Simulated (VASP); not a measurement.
Set up this calculation in VASP 6.6.1, as the native input.

* Task: single point
* Functional: PBE
* Potentials or basis: VASP PAW PBE potentials, release 64 (Ga_d, P)
* Cutoff: 400 eV
* k mesh: 9 × 9 × 1
* Occupations: gaussian, width 0.02 eV
* Spin: no spin polarisation
* Dipole correction: yes
* Further INCAR settings: ALGO = Normal; EDIFF = 1e-06; NBANDS = 16; NELMDL = -8

The structure of GaP lies in POSCAR:

```
GaP
1.0
    3.9030000000      0.0000000000      0.0000000000
   -1.9515000000      3.3800971510      0.0000000000
    0.0000000000      0.0000000000     28.0000000000
Ga P
1 1
Direct
    0.3333333333      0.6666666667      0.5000000000
    0.6666666667      0.3333333333      0.5000000000
```

These files were run (other wordings do the same):

INCAR

```
PREC = Accurate
ENCUT = 400
EDIFF = 1E-6
ISMEAR = 0
SIGMA = 0.02
LREAL = F
LASPH = T
NELM = 120
ALGO = Normal
ISIF = 2
LWAVE = F
LCHARG = F
LDIPOL = T
IDIPOL = 3
DIPOL = 0.5 0.5 0.500
GGA = PE
NBANDS = 16
GGA_COMPAT = F
NELMDL = -8
```

KPOINTS

```
regular mesh
0
Gamma
  9 9 1
```

Potentials or basis: VASP PAW PBE potentials, release 64 (Ga_d, P).

The run is started by

```console
$ cat potpaw_PBE.64/Ga_d/POTCAR potpaw_PBE.64/P/POTCAR > POTCAR
$ mpirun -np 1 vasp_std > vasp.out
```

Results of the run:

The band gap on the k mesh is 1.32 eV (least direct gap 2.12 eV).

It took 4.4 min on 1 thread of Intel Xeon 8481C, with other jobs on the host, peak memory 0.39 GiB.
